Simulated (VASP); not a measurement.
# BaHCl (P4/nmm) in VASP: single point with LDA

Aim: the single point of BaHCl with LDA.

Everything below comes from runs of VASP 6.6.1. Logs are shortened: lines on timing, memory, paths and dates and some standing lists are left out, and cuts for length are marked.

### 1 The cell of the first run

It takes space group P4/nmm (No. 129, tetragonal). The conventional cell has a = 4.408 Å, b = 4.408 Å, c = 7.202 Å, α = 90.00°, β = 90.00°, γ = 90.00°. Ba (site symmetry 4mm) has 4 H at 2.69 Å and 5 Cl at 3.13 to 3.27 Å within 3.6 Å. H (site symmetry -4m2) has 4 Ba at 2.69 Å and 4 H at 3.12 Å and 4 Cl at 3.35 Å within 3.6 Å. Cl (site symmetry 4mm) has 6 Ba at 3.13 to 4.07 Å and 4 H at 3.35 Å and 4 Cl at 3.79 Å within 4.1 Å.

### 2 Single point, LDA

File INCAR:

```
ALGO = Normal
EDIFF = 1E-6
ENCUT = 520
ISIF = 2
ISMEAR = 1
LASPH = T
LCHARG = T
LELF = T
LREAL = F
LVHAR = T
LWAVE = F
NBANDS = 27
NELM = 100
PREC = Accurate
SIGMA = 0.1
```

File KPOINTS:

```
k-points
0
Gamma
  4 4 4
```

File POSCAR:

```
BaHCl
1.0
    4.4080000000      0.0000000000      0.0000000000
    0.0000000000      4.4080000000      0.0000000000
    0.0000000000      0.0000000000      7.2020000000
Ba H Cl
2 2 2
Direct
    0.0000000000      0.5000000000      0.2150000000
    0.5000000000      0.0000000000      0.7850000000
    0.0000000000      0.0000000000      0.0000000000
    0.5000000000      0.5000000000      0.0000000000
    0.0000000000      0.5000000000      0.6500000000
    0.5000000000      0.0000000000      0.3500000000
```

Potentials or basis: VASP PAW LDA potentials, release 64 (Ba_sv, H, Cl).

The run is started by

```sh
cat potpaw_LDA.64/Ba_sv/POTCAR potpaw_LDA.64/H/POTCAR potpaw_LDA.64/Cl/POTCAR > POTCAR
mpirun -np 1 vasp_std > vasp.out
```

OUTCAR:

```text
EDIFF = 1E-6
   ENCUT = 520
   ISIF = 2
   ISMEAR = 1
   LASPH = T
   LREAL = F
   NELM = 100
   PREC = Accurate

 ion  position               nearest neighbor table
   1  0.000  0.500  0.215-   3 2.69   4 2.69   3 2.69   4 2.69   5 3.13   6 3.27   6 3.27   6 3.27
                             6 3.27   2 4.39   2 4.39   2 4.39   2 4.39
   2  0.500  0.000  0.785-   3 2.69   4 2.69   4 2.69   3 2.69   6 3.13   5 3.27   5 3.27   5 3.27
                             5 3.27   1 4.39   1 4.39   1 4.39   1 4.39
   3  0.000  0.000  0.000-   1 2.69   2 2.69   1 2.69   2 2.69
   4  0.500  0.500  0.000-   1 2.69   2 2.69   2 2.69   1 2.69
   5  0.000  0.500  0.650-   1 3.13   2 3.27   2 3.27   2 3.27   2 3.27
   6  0.500  0.000  0.350-   2 3.13   1 3.27   1 3.27   1 3.27   1 3.27

  LATTYP: Found a simple tetragonal cell.
 ALAT       =     4.4080000000
 C/A-ratio  =     1.6338475499

  Lattice vectors:

 A1 = (   4.4080000000,   0.0000000000,   0.0000000000)
 A2 = (   0.0000000000,   4.4080000000,   0.0000000000)
 A3 = (   0.0000000000,   0.0000000000,   7.2020000000)

Analysis of symmetry for initial positions (statically):
=====================================================================
 Subroutine PRICEL returns:
 Original cell was already a primitive cell.

 Routine SETGRP: Setting up the symmetry group for a
 simple tetragonal supercell.

 Subroutine GETGRP returns: Found 16 space group operations
 (whereof  8 operations were pure point group operations)
 out of a pool of 16 trial point group operations.

The static configuration has the point symmetry D_2d.
 The point group associated with its full space group is D_4h.

Analysis of symmetry for dynamics (positions and initial velocities):
=====================================================================
 Subroutine PRICEL returns:
 Original cell was already a primitive cell.

 Routine SETGRP: Setting up the symmetry group for a
 simple tetragonal supercell.

 Subroutine GETGRP returns: Found 16 space group operations
 (whereof  8 operations were pure point group operations)
 out of a pool of 16 trial point group operations.

The dynamic configuration has the point symmetry D_2d.
 The point group associated with its full space group is D_4h.

 Subroutine INISYM returns: Found 16 space group operations
 (whereof  8 operations are pure point group operations),
 and found     1 'primitive' translations

----------------------------------------------------------------------------------------

                                     Primitive cell

  volume of cell :     139.9382

  direct lattice vectors                    reciprocal lattice vectors
     4.408000000  0.000000000  0.000000000     0.226860254  0.000000000  0.000000000
     0.000000000  4.408000000  0.000000000     0.000000000  0.226860254  0.000000000
     0.000000000  0.000000000  7.202000000     0.000000000  0.000000000  0.138850319

  length of vectors
     4.408000000  4.408000000  7.202000000     0.226860254  0.226860254  0.138850319

  position of ions in fractional coordinates (direct lattice)
     0.000000000  0.500000000  0.215000000
     0.500000000  0.000000000  0.785000000
     0.000000000  0.000000000  0.000000000
     0.500000000  0.500000000  0.000000000
     0.000000000  0.500000000  0.650000000
     0.500000000  0.000000000  0.350000000

  ion indices of the primitive-cell ions
   primitive index   ion index
                 1           1
                 2           2
                 3           3
                 4           4
                 5           5
                 6           6

----------------------------------------------------------------------------------------

 KPOINTS: k-points

Automatic generation of k-mesh.
 Grid dimensions read from file:
 generate k-points for:    4    4    4

 Generating k-lattice:

  Cartesian coordinates                     Fractional coordinates (reciprocal lattice)
     0.056715064  0.000000000  0.000000000     0.250000000  0.000000000  0.000000000
     0.000000000  0.056715064  0.000000000     0.000000000  0.250000000  0.000000000
     0.000000000  0.000000000  0.034712580     0.000000000  0.000000000  0.250000000

  Length of vectors
     0.056715064  0.056715064  0.034712580

  Shift w.r.t. Gamma in fractional coordinates (k-lattice)
     0.000000000  0.000000000  0.000000000

 Subroutine IBZKPT returns following result:
 ===========================================

 Found     18 irreducible k-points:

 Following reciprocal coordinates:
            Coordinates               Weight
  0.000000  0.000000  0.000000      1.000000
  0.250000  0.000000  0.000000      4.000000
  0.500000  0.000000  0.000000      2.000000
  0.250000  0.250000  0.000000      4.000000
  0.500000  0.250000  0.000000      4.000000
  0.500000  0.500000  0.000000      1.000000
[... 10 lines left out ...]
  0.500000  0.250000  0.500000      4.000000
  0.500000  0.500000  0.500000      1.000000
   k-points           NKPTS =     18   k-points in BZ     NKDIM =     18   number of bands    NBANDS=     27
   number of dos      NEDOS =    301   number of ions     NIONS =      6
   total plane-waves  NPLWV =  69984
   dimension x,y,z NGX =    36 NGY =   36 NGZ =   54
   dimension x,y,z NGXF=    72 NGYF=   72 NGZF=  108
   ions per type =               2   2   2
   NGX,Y,Z   is equivalent  to a cutoff of  13.58, 13.58, 12.46 a.u.
   NGXF,Y,Z  is equivalent  to a cutoff of  27.15, 27.15, 24.93 a.u.
 SYSTEM =  unknown system
   PREC   = accura    normal or accurate (medium, high low for compatibility)
   ISTART =      0    job   : 0-new  1-cont  2-samecut
   ICHARG =      2    charge: 1-file 2-atom 10-const
   ISPIN  =      1    spin polarized calculation?
   LNONCOLLINEAR =      F non collinear calculations
   LSORBIT =      F    spin-orbit coupling
   LASPH  =      T    aspherical Exc in radial PAW
   ENCUT  =  520.0 eV  38.22 Ry    6.18 a.u.   8.20  8.20 13.39*2*pi/ulx,y,z
   NELM   =    100;   NELMIN=  2; NELMDL= -5     # of ELM steps
   EDIFF  = 0.1E-05   stopping-criterion for ELM
   LREAL  =      F    real-space projection
   EDIFFG = 0.1E-04   stopping-criterion for IOM
   NSW    =      0    number of steps for IOM
   IBRION =     -1    ionic relax: 0-MD 1-quasi-New 2-CG
   NFREE  =      0    steps in history (QN), initial steepest desc. (CG)
   ISIF   =      2    stress and relaxation
   ISYM   =      2    0-nonsym 1-usesym 2-fastsym
   POTIM  = 0.5000    time-step for ionic-motion
   TEBEG  =    0.0;   TEEND  =   0.0 temperature during run
   PSTRESS=    0.0 pullay stress
   NELECT =      36.0000    total number of electrons
   NUPDOWN=      -1.0000    fix difference up-down
   EMIN   =  10.00;   EMAX   =-10.00  energy-range for DOS
   EFERMI =   0.00;   METHOD = LEGACY
   ISMEAR =     1;   SIGMA  =   0.10  broadening in eV -4-tet -1-fermi 0-gaus
   EFERMI_NEDOS =   21; number of points for ismear=-14 and -15
   IALGO  =     38    algorithm
   IMIX   =      4    mixing-type and parameters
     AMIX     =   0.40;   BMIX     =  1.00
     AMIX_MAG =   1.60;   BMIX_MAG =  1.00
  volume/ion in A,a.u.               =      23.32       157.39
  Fermi-wavevector in a.u.,A,eV,Ry     =   1.041191  1.967565 14.749775  1.084078
  Thomas-Fermi vector in A             =   2.175800
   LORBIT       =      0    0 simple, 1 ext, 2 COOP (PROOUT), +10 PAW based schemes
   GGA     = CA    functional components
   LHFCALC =     F    Hartree Fock is set to
   AEXX    =    0.0000 exact exchange contribution
   IVDW    =     0    specifies the selected vdW correction
   LEPSILON=     F    determine dielectric tensor
   LRPA    =     F    only Hartree local field effects (RPA)
 non-spin polarized calculation
 Methfessel and Paxton  Order N= 1 SIGMA  =   0.10
  energy-cutoff  :      520.00
  volume of cell :      139.94
 maximum number of plane-waves:      3800
 NGX is ok and might be reduce to    36

 number of electron      35.9999995 magnetization

 Free energy of the ion-electron system (eV)
  ---------------------------------------------------
  ext. energy  EPLUGINS =         0.00000000
  ---------------------------------------------------
  free energy    TOTEN  =       -25.69942672 eV

  energy without entropy =      -25.70225164  energy(sigma->0) =      -25.70036836

 E-fermi :   0.7002     XC(G=0):  -9.0507

 val. band max:        0.6648472279   @ k =   0.0000   0.0000   0.5000
 cond. band min:       3.6506714875   @ k =   0.0000   0.0000   0.5000
 fundamental gap:      2.9858242596
 Fermi energy:         0.7002479263

 k-point     1 :       0.0000    0.0000    0.0000
  band No.  band energies     occupation
      1     -25.1397      2.00000
      2     -25.0924      2.00000
      3     -13.5710      2.00000
      4     -13.2017      2.00000
      5     -10.4664      2.00000
      6     -10.3346      2.00000
[... 19 lines left out ...]
     26       7.1425      0.00000
     27       7.4076      0.00000

 k-point     2 :       0.2500    0.0000    0.0000
  band No.  band energies     occupation
      1     -25.1221      2.00000
      2     -25.0885      2.00000
      3     -13.5649      2.00000
      4     -13.3198      2.00000
      5     -10.6157      2.00000
      6     -10.3964      2.00000
[... 19 lines left out ...]
     26       7.1597      0.00000
     27       7.2063      0.00000

 k-point     3 :       0.5000    0.0000    0.0000
  band No.  band energies     occupation
      1     -25.0945      2.00000
      2     -25.0945      2.00000
      3     -13.5002      2.00000
      4     -13.5002      2.00000
      5     -10.5807      2.00000
      6     -10.5807      2.00000
[... 414 lines left out ...]
      1     -25.0849      2.00000
      2     -25.0849      2.00000
      3     -13.4372      2.00000
      4     -13.4372      2.00000
      5     -10.4927      2.00000
      6     -10.4927      2.00000
[... 19 lines left out ...]
     26       7.7632      0.00000
     27       8.1760      0.00000

 k-point    18 :       0.5000    0.5000    0.5000
  band No.  band energies     occupation
      1     -25.0754      2.00000
      2     -25.0754      2.00000
      3     -13.3396      2.00000
      4     -13.3396      2.00000
      5     -10.6837      2.00000
      6     -10.6837      2.00000
[... 19 lines left out ...]
     26       8.3984      0.00000
     27       8.4671      0.00000

------------------------ aborting loop because EDIFF is reached ----------------------------------------

  FORCE on cell =-STRESS in cart. coord.  units (eV):
  Direction    XX          YY          ZZ          XY          YZ          ZX
  --------------------------------------------------------------------------------------
  -------------------------------------------------------------------------------------
  Total       -2.5443654     -2.5443654     -1.8879048      0.0000000      0.0000000     -0.0000000
  in kB      -29.1308914    -29.1308914    -21.6149576      0.0000000      0.0000000     -0.0000000
  external PRESSURE =     -26.6255801 kB  Pullay stress =       0.0000000 kB

 VOLUME and BASIS-vectors are now :
 -----------------------------------------------------------------------------
  energy-cutoff  :      520.00
  volume of cell :      139.94
      direct lattice vectors                 reciprocal lattice vectors
     4.408000000  0.000000000  0.000000000     0.226860254  0.000000000  0.000000000
     0.000000000  4.408000000  0.000000000     0.000000000  0.226860254  0.000000000
     0.000000000  0.000000000  7.202000000     0.000000000  0.000000000  0.138850319

 POSITION                                       TOTAL-FORCE (eV/Angst)
 -----------------------------------------------------------------------------------
      0.00000      2.20400      1.54843         0.000000     -0.000000     -0.228862
      2.20400      0.00000      5.65357        -0.000000     -0.000000      0.228862
      0.00000      0.00000      0.00000         0.000000     -0.000000      0.000000
      2.20400      2.20400      0.00000         0.000000      0.000000      0.000000
      0.00000      2.20400      4.68130        -0.000000     -0.000000      0.098456
      2.20400      0.00000      2.52070        -0.000000     -0.000000     -0.098456
 -----------------------------------------------------------------------------------
    total drift:                                0.000000      0.000000      0.000000

  FREE ENERGIE OF THE ION-ELECTRON SYSTEM (eV)
  ---------------------------------------------------
  free  energy   TOTEN  =       -25.6994267241 eV

  energy  without entropy=      -25.7022516394  energy(sigma->0) =      -25.70036836
```

It took 42 s on 1 thread of Intel Xeon Platinum 8259CL at 2.50GHz (Skylake/Cascade Lake), shared host; peak memory 0.24 GiB.

What came out:

| Item | Value |
| --- | --- |
| Free energy | -25.6994 eV |
| Pressure | -2.7 GPa |
| Largest force | 0.229 eV/Å |
| Band gap on the k mesh | 2.99 eV |

Forces on the atoms (eV/Å):
```
Ba   0.000  0.000 -0.229
Ba   0.000  0.000  0.229
H    0.000  0.000  0.000
H    0.000  0.000  0.000
Cl   0.000  0.000  0.098
Cl   0.000  0.000 -0.098
```

Stress tensor (GPa, compression positive):
```
-2.91  0.00  0.00
 0.00 -2.91  0.00
 0.00  0.00 -2.16
```

Caveat: spin-orbit coupling is left out, which moves the levels of the heavy elements. A k mesh can miss the band edges.
